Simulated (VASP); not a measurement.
A run of VASP 6.6.1 is set up as follows.

POSCAR

```
C
1.0
    2.6520000000      0.0000000000      0.0000000000
   -1.3260000000      2.2966993708      0.0000000000
    0.0000000000      0.0000000000     28.0000000000
C
2
Direct
    0.3333333333      0.6666666667      0.5178571429
    0.6666666667      0.3333333333      0.4821428571
```

INCAR.step1

```
SYSTEM = C
PREC = Accurate ; ENCUT = 580
ISMEAR = 0 ; SIGMA = 0.1
LREAL = .False. ; LASPH = .True.
NELM = 120 ; LDIPOL = .True.
IDIPOL = 3 ; DIPOL = 0.5 0.5 0.500
NBANDS = 11 ; GGA = PE
ALGO = Normal ; EDIFF = 1E-5
LWAVE = .True. ; LCHARG = .False.
GGA_COMPAT = .False. ; NELMDL = -8
```

INCAR.step2

```
SYSTEM = C
PREC = Accurate ; ENCUT = 580
EDIFF = 1E-6 ; ISMEAR = 0
SIGMA = 0.1 ; LREAL = .False.
LASPH = .True. ; NELM = 120
ALGO = Normal ; ISIF = 2
LWAVE = .False. ; LCHARG = .False.
LDIPOL = .True. ; IDIPOL = 3
DIPOL = 0.5 0.5 0.500 ; METAGGA = R2SCAN
LMIXTAU = .True. ; NBANDS = 11
ISTART = 1 ; GGA_COMPAT = .False.
```

The input KPOINTS:

```
Automatic mesh
0
Gamma
  21 21 1
  0 0 0
```

Potentials or basis: VASP PAW PBE potentials, release 64 (C).

Run with:

```sh
$ cat potpaw_PBE.64/C/POTCAR > POTCAR
$ cp INCAR.step1 INCAR
$ mpirun -np 1 vasp_std > vasp.out
$ cp INCAR.step2 INCAR
$ mpirun -np 1 vasp_std > vasp.out
```

**Question.** Predict the band gap on the k mesh.

**Answer.** Zero (bands 4 and 5 overlap by 2.56 eV).

**Question.** Estimate the largest force.

**Answer.** 8.776 eV/Å.

Forces in eV/Å, atoms in the order of the input:
```
C    0.000  0.000 -8.776
C    0.000  0.000  8.776
```

Caveat: the PAW data sets were made with another functional, which shifts forces and pressure a little.

Time and hardware: the r2SCAN single point behind this (2 atoms in its input) took 9.1 min (wall time) on one MPI rank of Intel Xeon 8481C. The host was shared with other jobs, which can slow a run.
